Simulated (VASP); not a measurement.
# TiHg (P4/mmm) in VASP: notebook, part 3 of 3

VASP 6.6.1. Earlier steps stand in the parts before.

### 6 Single point, LDA (18.11 Å³/atom)

This run uses another cell than the first one, of 18.11 Å³/atom.

Input file INCAR:

```
PREC = Accurate ; ENCUT = 520
EDIFF = 1E-7 ; ISMEAR = -1
SIGMA = 0.08 ; LREAL = F
LASPH = T ; NELM = 60
ALGO = Normal ; ISIF = 2
LWAVE = F ; LCHARG = T
LELF = T ; LVHAR = T
NBANDS = 19
```

Input file KPOINTS:

```
Automatic mesh
0
Gamma
  14 14 10
```

Input file POSCAR:

```
TiHg
1.0
    2.9989363797      0.0000000000      0.0000000000
    0.0000000000      2.9989363797      0.0000000000
    0.0000000000      0.0000000000      4.0274848489
Ti Hg
1 1
Direct
    0.5000000000      0.5000000000      0.5000000000
    0.0000000000      0.0000000000      0.0000000000
```

Potentials or basis: VASP PAW LDA potentials, release 64 (Ti_sv, Hg).

Launch:

```console
$ cat potpaw_LDA.64/Ti_sv/POTCAR potpaw_LDA.64/Hg/POTCAR > POTCAR
$ mpirun -np 1 vasp_std > vasp.out
```

OUTCAR:

```text
PREC = Accurate
   ENCUT = 520
   EDIFF = 1E-7
   ISMEAR = -1
   LREAL = F
   LASPH = T
   NELM = 60
   ISIF = 2

 ion  position               nearest neighbor table
   1  0.500  0.500  0.500-   2 2.92   2 2.92   2 2.92   2 2.92   2 2.92   2 2.92   2 2.92   2 2.92

   2  0.000  0.000  0.000-   1 2.92   1 2.92   1 2.92   1 2.92   1 2.92   1 2.92   1 2.92   1 2.92

  LATTYP: Found a simple tetragonal cell.
 ALAT       =     2.9989363797
 C/A-ratio  =     1.3429710867

  Lattice vectors:

 A1 = (   2.9989363797,   0.0000000000,   0.0000000000)
 A2 = (   0.0000000000,   2.9989363797,   0.0000000000)
 A3 = (   0.0000000000,   0.0000000000,   4.0274848489)

Analysis of symmetry for initial positions (statically):
=====================================================================
 Subroutine PRICEL returns:
 Original cell was already a primitive cell.

 Routine SETGRP: Setting up the symmetry group for a
 simple tetragonal supercell.

 Subroutine GETGRP returns: Found 16 space group operations
 (whereof 16 operations were pure point group operations)
[... 160 lines left out ...]
  free energy    TOTEN  =        -9.84608967 eV

  energy without entropy =       -9.78993892  energy(sigma->0) =       -9.81801430

 E-fermi :   6.3323     XC(G=0): -12.1254

 val. band max:        6.3301925766   @ k =   0.3571   0.0000   0.5000
 cond. band min:       6.3340630141   @ k =   0.4286   0.4286   0.1000
 fundamental gap:      0.0038704375
 Fermi energy:         6.3322994637

 k-point     1 :       0.0000    0.0000    0.0000
  band No.  band energies     occupation
      1     -50.0248      2.00000
      2     -26.8003      2.00000
      3     -26.4547      2.00000
      4     -26.4547      2.00000
      5      -3.1284      2.00000
      6      -2.3023      2.00000
[... 505 lines left out ...]
      6      -1.4642      2.00000
[... 11 lines left out ...]
     18      13.6178      0.00000
     19      15.4661      0.00000

 [... further k-points ...]

------------------------ aborting loop because EDIFF is reached ----------------------------------------

  FORCE on cell =-STRESS in cart. coord.  units (eV):
  Direction    XX          YY          ZZ          XY          YZ          ZX
  --------------------------------------------------------------------------------------
  -------------------------------------------------------------------------------------
  Total       -1.1126457     -1.1126457     -0.9537750      0.0000000      0.0000000      0.0000000
  in kB      -49.2151779    -49.2151779    -42.1879178      0.0000000      0.0000000      0.0000000
  external PRESSURE =     -46.8727579 kB  Pullay stress =       0.0000000 kB

 VOLUME and BASIS-vectors are now :
 -----------------------------------------------------------------------------
  energy-cutoff  :      520.00
  volume of cell :       36.22
      direct lattice vectors                 reciprocal lattice vectors
     2.998936380  0.000000000  0.000000000     0.333451555  0.000000000  0.000000000
     0.000000000  2.998936380  0.000000000     0.000000000  0.333451555  0.000000000
     0.000000000  0.000000000  4.027484849     0.000000000  0.000000000  0.248293920

 POSITION                                       TOTAL-FORCE (eV/Angst)
 -----------------------------------------------------------------------------------
      1.49947      1.49947      2.01374         0.000000      0.000000      0.000000
      0.00000      0.00000      0.00000         0.000000      0.000000      0.000000
 -----------------------------------------------------------------------------------
    total drift:                                0.000000      0.000000     -0.000000

  FREE ENERGIE OF THE ION-ELECTRON SYSTEM (eV)
  ---------------------------------------------------
  free  energy   TOTEN  =        -9.8460896673 eV

  energy  without entropy=       -9.7899389238  energy(sigma->0) =       -9.81801430
```

stdout:

```text
POSCAR found type information on POSCAR TiHg
 POSCAR found :  2 types and       2 ions
 scaLAPACK will be used
 LDA part: xc-table for (Slater(with rela. corr.)+CA(PZ))
 , standard interpolation
 POSCAR, INCAR and KPOINTS ok, starting setup
 FFT: planning ... GRIDC
 FFT: planning ... GRID_SOFT
 FFT: planning ... GRID
 WAVECAR not read
 entering main loop
```

Run time: 56 s. Hardware: 1 thread of Intel Xeon Platinum 8488C (Sapphire Rapids), shared host; peak memory 0.26 GiB.

What came out:

```
Free energy            : -9.8461 eV
Pressure               : -4.7 GPa
Band gap on the k mesh : zero (bands 12 and 13 overlap by 1.12 eV)
```

Stress tensor (GPa, compression positive):
```
-4.92  0.00  0.00
 0.00 -4.92  0.00
 0.00  0.00 -4.22
```

Caveat: the cell stands under tension; spin-orbit coupling is left out, which moves the levels of the heavy elements.

### 7 Summary

| cell | gap on the mesh (eV) | pressure (GPa) |
| --- | --- | --- |
| a = 2.949, b = 2.949, c = 4.041 Å, 2 atoms | none | -1.1 |
| a = 2.989, b = 2.989, c = 4.014 Å, 2 atoms | none | -3.5 |
| a = 3.009, b = 3.009, c = 3.960 Å, 2 atoms | none | -3.4 |
| a = 2.979, b = 2.979, c = 4.041 Å, 2 atoms | none | -3.6 |
| a = 2.999, b = 2.999, c = 4.027 Å, 2 atoms | none | -4.7 |

Alike in all rows: task single point; level LDA; potentials or basis VASP PAW LDA potentials, release 64 (Ti_sv, Hg); no spin polarisation; k mesh 14 × 14 × 10; cutoff (eV) 520; smearing fermi-dirac 0.08 eV.

Caveats: spin-orbit coupling is left out, which moves the levels of the heavy elements; the cell stands under tension (at least some runs).

Total energies depend on the potentials used, so only differences within one code and one set of settings carry meaning.
